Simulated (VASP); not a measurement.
# C3N4 (R3m) in VASP: single point with LDA

Aim: the single point of C3N4 with LDA.

Everything below comes from runs of VASP 6.6.1. Logs are shortened: lines on timing, memory, paths and dates and some standing lists are left out, and cuts for length are marked.

## (1) The cell of the first run

Symmetry: R3m, No. 160, trigonal system. The conventional cell has a = 4.784 Å, b = 4.784 Å, c = 10.707 Å, α = 90.00°, β = 90.00°, γ = 120.00°. Within 1.8 Å of C (site symmetry m) lie 3 N at 1.33 to 1.46 Å. N (site symmetry m) has 2 C at 1.33 Å within 1.8 Å. N (site symmetry 3m) has 3 C at 1.46 Å within 2.0 Å.

## (2) Single point, LDA

Input file INCAR:

```
ALGO     = Normal         # electronic algorithm
EDIFF    = 1E-6           # SCF threshold, eV
ENCUT    = 600            # plane-wave cutoff, eV
GGA      = CA             # functional
GGA_COMPAT= F            
ISIF     = 2              # what is computed and relaxed
ISMEAR   = 0              # smearing method
LASPH    = T              # aspherical terms in the spheres
LCHARG   = F              # write CHGCAR
LREAL    = F              # projectors in reciprocal space
LWAVE    = F              # write WAVECAR
NBANDS   = 25             # bands
NELM     = 120            # most SCF steps
PREC     = Accurate       # precision mode
SIGMA    = 0.01           # smearing width, eV
```

Input file KPOINTS:

```
k-points
0
Gamma
  6 6 6
```

Input file POSCAR:

```
C3N4
1.0
    2.3922170000      1.3811470000      3.5688930000
   -2.3922170000      1.3811470000      3.5688930000
    0.0000000000     -2.7622940000      3.5688930000
C N
3 4
Direct
    0.4900670000      0.4900670000      0.0193280000
    0.4900670000      0.0193280000      0.4900670000
    0.0193280000      0.4900670000      0.4900670000
    0.6597020000      0.1701150000      0.1701150000
    0.1701150000      0.1701150000      0.6597020000
    0.6656050000      0.6656050000      0.6656050000
    0.1701150000      0.6597020000      0.1701150000
```

Potentials or basis: VASP PAW LDA potentials, release 64 (C, N).

Started as:

```console
$ cat potpaw_LDA.64/C/POTCAR potpaw_LDA.64/N/POTCAR > POTCAR
$ mpirun -np 1 vasp_std > vasp.out
```

OUTCAR:

```text
EDIFF = 1E-6
   ENCUT = 600
   GGA = CA
   ISIF = 2
   ISMEAR = 0
   LASPH = T
   LREAL = F
   NELM = 120
   PREC = Accurate

 ion  position               nearest neighbor table
   1  0.490  0.490  0.019-   4 1.33   7 1.33   6 1.46
   2  0.490  0.019  0.490-   4 1.33   5 1.33   6 1.46
   3  0.019  0.490  0.490-   7 1.33   5 1.33   6 1.46
   4  0.660  0.170  0.170-   2 1.33   1 1.33
   5  0.170  0.170  0.660-   2 1.33   3 1.33
   6  0.666  0.666  0.666-   1 1.46   2 1.46   3 1.46
   7  0.170  0.660  0.170-   3 1.33   1 1.33

  LATTYP: Found a trigonal (rhomboedric) cell.
 ALAT       =     4.5130107973
 COS(alpha) =     0.4380490688

  Lattice vectors:

 A1 = (   2.3922170000,   1.3811470000,   3.5688930000)
 A2 = (  -2.3922170000,   1.3811470000,   3.5688930000)
 A3 = (   0.0000000000,  -2.7622940000,   3.5688930000)

Analysis of symmetry for initial positions (statically):
=====================================================================
 Subroutine PRICEL returns:
 Original cell was already a primitive cell.

 Routine SETGRP: Setting up the symmetry group for a
 trigonal (rhombohedral) supercell.

 Subroutine GETGRP returns: Found  6 space group operations
 (whereof  6 operations were pure point group operations)
 out of a pool of 12 trial point group operations.

The static configuration has the point symmetry C_3v.

Analysis of symmetry for dynamics (positions and initial velocities):
=====================================================================
 Subroutine PRICEL returns:
 Original cell was already a primitive cell.

 Routine SETGRP: Setting up the symmetry group for a
 trigonal (rhombohedral) supercell.

 Subroutine GETGRP returns: Found  6 space group operations
 (whereof  6 operations were pure point group operations)
 out of a pool of 12 trial point group operations.

The dynamic configuration has the point symmetry C_3v.

 Subroutine INISYM returns: Found  6 space group operations
 (whereof  6 operations are pure point group operations),
 and found     1 'primitive' translations

----------------------------------------------------------------------------------------

                                     Primitive cell

  volume of cell :      70.7498

  direct lattice vectors                    reciprocal lattice vectors
     2.392217000  1.381147000  3.568893000     0.209011139  0.120672649  0.093399643
    -2.392217000  1.381147000  3.568893000    -0.209011139  0.120672649  0.093399643
     0.000000000 -2.762294000  3.568893000     0.000000000 -0.241345297  0.093399643

  length of vectors
     4.513010797  4.513010797  4.513010679     0.258787631  0.258787631  0.258787646

  position of ions in fractional coordinates (direct lattice)
     0.490067000  0.490067000  0.019328000
     0.490067000  0.019328000  0.490067000
     0.019328000  0.490067000  0.490067000
     0.659702000  0.170115000  0.170115000
     0.170115000  0.170115000  0.659702000
     0.665605000  0.665605000  0.665605000
     0.170115000  0.659702000  0.170115000

  ion indices of the primitive-cell ions
   primitive index   ion index
                 1           1
                 2           2
                 3           3
                 4           4
                 5           5
                 6           6
                 7           7

----------------------------------------------------------------------------------------

 KPOINTS: k-points

Automatic generation of k-mesh.
 Grid dimensions read from file:
 generate k-points for:    6    6    6

 Generating k-lattice:

  Cartesian coordinates                     Fractional coordinates (reciprocal lattice)
     0.034835190  0.020112108  0.015566607     0.166666667  0.000000000  0.000000000
    -0.034835190  0.020112108  0.015566607     0.000000000  0.166666667  0.000000000
     0.000000000 -0.040224216  0.015566607     0.000000000  0.000000000  0.166666667

  Length of vectors
     0.043131272  0.043131272  0.043131274

  Shift w.r.t. Gamma in fractional coordinates (k-lattice)
     0.000000000  0.000000000  0.000000000

 Subroutine IBZKPT returns following result:
 ===========================================

 Found     32 irreducible k-points:

 Following reciprocal coordinates:
            Coordinates               Weight
  0.000000  0.000000  0.000000      1.000000
  0.166667 -0.000000  0.000000      6.000000
  0.333333 -0.000000  0.000000      6.000000
  0.500000  0.000000  0.000000      3.000000
  0.166667  0.166667  0.000000      6.000000
  0.333333  0.166667  0.000000     12.000000
[... 16 lines left out ...]
  0.500000  0.500000  0.166667      6.000000
 -0.333333  0.500000  0.166667     12.000000
 [... further k-points ...]
   k-points           NKPTS =     32   k-points in BZ     NKDIM =     32   number of bands    NBANDS=     25
   number of dos      NEDOS =    301   number of ions     NIONS =      7
   total plane-waves  NPLWV =  46656
   dimension x,y,z NGX =    36 NGY =   36 NGZ =   36
   dimension x,y,z NGXF=    72 NGYF=   72 NGZF=   72
   ions per type =               3   4
   NGX,Y,Z   is equivalent  to a cutoff of  13.26, 13.26, 13.26 a.u.
   NGXF,Y,Z  is equivalent  to a cutoff of  26.52, 26.52, 26.52 a.u.
 SYSTEM =  unknown system
   PREC   = accura    normal or accurate (medium, high low for compatibility)
   ISTART =      0    job   : 0-new  1-cont  2-samecut
   ICHARG =      2    charge: 1-file 2-atom 10-const
   ISPIN  =      1    spin polarized calculation?
   LNONCOLLINEAR =      F non collinear calculations
   LSORBIT =      F    spin-orbit coupling
   LASPH  =      T    aspherical Exc in radial PAW
   ENCUT  =  600.0 eV  44.10 Ry    6.64 a.u.   9.01  9.01  9.01*2*pi/ulx,y,z
   NELM   =    120;   NELMIN=  2; NELMDL= -5     # of ELM steps
   EDIFF  = 0.1E-05   stopping-criterion for ELM
   LREAL  =      F    real-space projection
   EDIFFG = 0.1E-04   stopping-criterion for IOM
   NSW    =      0    number of steps for IOM
   IBRION =     -1    ionic relax: 0-MD 1-quasi-New 2-CG
   NFREE  =      0    steps in history (QN), initial steepest desc. (CG)
   ISIF   =      2    stress and relaxation
   ISYM   =      2    0-nonsym 1-usesym 2-fastsym
   POTIM  = 0.5000    time-step for ionic-motion
   TEBEG  =    0.0;   TEEND  =   0.0 temperature during run
   PSTRESS=    0.0 pullay stress
   NELECT =      32.0000    total number of electrons
   NUPDOWN=      -1.0000    fix difference up-down
   EMIN   =  10.00;   EMAX   =-10.00  energy-range for DOS
   EFERMI =   0.00;   METHOD = LEGACY
   ISMEAR =     0;   SIGMA  =   0.01  broadening in eV -4-tet -1-fermi 0-gaus
   EFERMI_NEDOS =   21; number of points for ismear=-14 and -15
   IALGO  =     38    algorithm
   IMIX   =      4    mixing-type and parameters
     AMIX     =   0.40;   BMIX     =  1.00
     AMIX_MAG =   1.60;   BMIX_MAG =  1.00
  volume/ion in A,a.u.               =      10.11        68.21
  Fermi-wavevector in a.u.,A,eV,Ry     =   1.256656  2.374735 21.486106  1.579184
  Thomas-Fermi vector in A             =   2.390353
   LORBIT       =      0    0 simple, 1 ext, 2 COOP (PROOUT), +10 PAW based schemes
   GGA     = CA    functional components
   LHFCALC =     F    Hartree Fock is set to
   AEXX    =    0.0000 exact exchange contribution
   IVDW    =     0    specifies the selected vdW correction
   LEPSILON=     F    determine dielectric tensor
   LRPA    =     F    only Hartree local field effects (RPA)
 non-spin polarized calculation
 Gauss-broadening in eV      SIGMA  =   0.01
  energy-cutoff  :      600.00
  volume of cell :       70.75
 maximum number of plane-waves:      2402
   NGX = 19   NGY = 19   NGZ = 19

 number of electron      32.0000000 magnetization

 Free energy of the ion-electron system (eV)
  ---------------------------------------------------
  ext. energy  EPLUGINS =         0.00000000
  ---------------------------------------------------
  free energy    TOTEN  =       -64.84310934 eV

  energy without entropy =      -64.84310934  energy(sigma->0) =      -64.84310934

 E-fermi :   2.9596     XC(G=0): -10.0406

 val. band max:        2.8720584951   @ k =   0.0000   0.0000   0.0000
 cond. band min:       4.1335831343   @ k =   0.0000   0.0000   0.0000
 fundamental gap:      1.2615246393
 Fermi energy:         2.9595578826

 k-point     1 :       0.0000    0.0000    0.0000
  band No.  band energies     occupation
      1     -19.5431      2.00000
      2     -15.2190      2.00000
      3     -14.9371      2.00000
      4     -14.9371      2.00000
      5     -11.4792      2.00000
      6     -11.4792      2.00000
[... 17 lines left out ...]
     24      13.8440      0.00000
     25      13.8440      0.00000

 k-point     2 :       0.1667   -0.0000    0.0000
  band No.  band energies     occupation
      1     -19.4094      2.00000
      2     -16.0086      2.00000
      3     -15.0273      2.00000
      4     -14.5663      2.00000
      5     -11.1831      2.00000
      6     -10.9026      2.00000
[... 17 lines left out ...]
     24      13.3853      0.00000
     25      14.2489      0.00000

 k-point     3 :       0.3333   -0.0000    0.0000
  band No.  band energies     occupation
      1     -19.0459      2.00000
      2     -16.9743      2.00000
      3     -15.1847      2.00000
      4     -14.4462      2.00000
      5     -10.5024      2.00000
      6      -9.5248      2.00000
[... 552 lines left out ...]
 k-point    23 :       0.5000    0.5000    0.1667
  band No.  band energies     occupation
      1     -18.9808      2.00000
      2     -16.9774      2.00000
      3     -15.2432      2.00000
      4     -14.4660      2.00000
      5     -10.5039      2.00000
      6      -9.5502      2.00000
[... 17 lines left out ...]
     24      11.8313      0.00000
     25      12.7393      0.00000

 k-point    24 :      -0.3333    0.5000    0.1667
  band No.  band energies     occupation
      1     -18.7059      2.00000
      2     -17.4198      2.00000
      3     -15.6001      2.00000
      4     -14.1435      2.00000
      5     -10.1051      2.00000
      6      -8.6487      2.00000
[... 17 lines left out ...]
     24      11.8570      0.00000
     25      12.7104      0.00000

 [... further k-points ...]

------------------------ aborting loop because EDIFF is reached ----------------------------------------

  FORCE on cell =-STRESS in cart. coord.  units (eV):
  Direction    XX          YY          ZZ          XY          YZ          ZX
  --------------------------------------------------------------------------------------
  -------------------------------------------------------------------------------------
  Total       -4.7839261     -4.7839252     -0.8926512      0.0000000      0.0000000      0.0000000
  in kB     -108.3352492   -108.3352290    -20.2146913      0.0000000      0.0000000      0.0000000
  external PRESSURE =     -78.9617232 kB  Pullay stress =       0.0000000 kB

 VOLUME and BASIS-vectors are now :
 -----------------------------------------------------------------------------
  energy-cutoff  :      600.00
  volume of cell :       70.75
      direct lattice vectors                 reciprocal lattice vectors
     2.392217000  1.381147000  3.568893000     0.209011139  0.120672649  0.093399643
    -2.392217000  1.381147000  3.568893000    -0.209011139  0.120672649  0.093399643
     0.000000000 -2.762294000  3.568893000     0.000000000 -0.241345297  0.093399643

 POSITION                                       TOTAL-FORCE (eV/Angst)
 -----------------------------------------------------------------------------------
      0.00000      1.30032      3.56697         0.000000      0.047802     -0.001610
      1.12611     -0.65016      3.56697         0.041398     -0.023901     -0.001610
     -1.12611     -0.65016      3.56697        -0.041398     -0.023901     -0.001610
      1.17120      0.67619      3.56865        -0.460422     -0.265825     -0.005776
      0.00000     -1.35238      3.56865         0.000000      0.531649     -0.005776
      0.00000      0.00000      7.12642         0.000000     -0.000000      0.022160
     -1.17120      0.67619      3.56865         0.460422     -0.265825     -0.005776
 -----------------------------------------------------------------------------------
    total drift:                                0.000000      0.000010      0.000172

  FREE ENERGIE OF THE ION-ELECTRON SYSTEM (eV)
  ---------------------------------------------------
  free  energy   TOTEN  =       -64.8431093361 eV

  energy  without entropy=      -64.8431093361  energy(sigma->0) =      -64.84310934
```

Wall time 46 s (1 thread of Intel Xeon 8481C, shared host); peak memory 0.19 GiB.

What came out:

| Item | Value |
| --- | --- |
| Free energy | -64.8431 eV |
| Pressure | -7.9 GPa |
| Largest force | 0.532 eV/Å |
| Band gap on the k mesh | 1.26 eV |

Forces in eV/Å, atoms in the order of the input:
```
C    0.000  0.048 -0.002
C    0.041 -0.024 -0.002
C   -0.041 -0.024 -0.002
N   -0.460 -0.266 -0.006
N    0.000  0.532 -0.006
N    0.000  0.000  0.022
N    0.460 -0.266 -0.006
```

Levels at points of the mesh, in eV from the valence-band top:
```
           k point  band 13  band 14  band 15  band 16  band 17  band 18  band 19  band 20
(0.00, 0.00, 0.00)    -3.92    -2.87     0.00     0.00     1.26     1.26     3.53     6.19
(0.50, 0.00, 0.00)    -4.31    -3.06    -2.43    -0.43     2.38     3.55     5.58     6.43
(0.50, 0.50, 0.00)    -3.63    -3.05    -2.15    -0.45     2.12     3.76     6.44     6.66
(0.50, 0.50, 0.50)    -3.56    -2.57    -0.03    -0.03     1.63     1.63     6.03     6.70
```

Caveat: the stress differs along the axes, from -11 to -2 GPa.
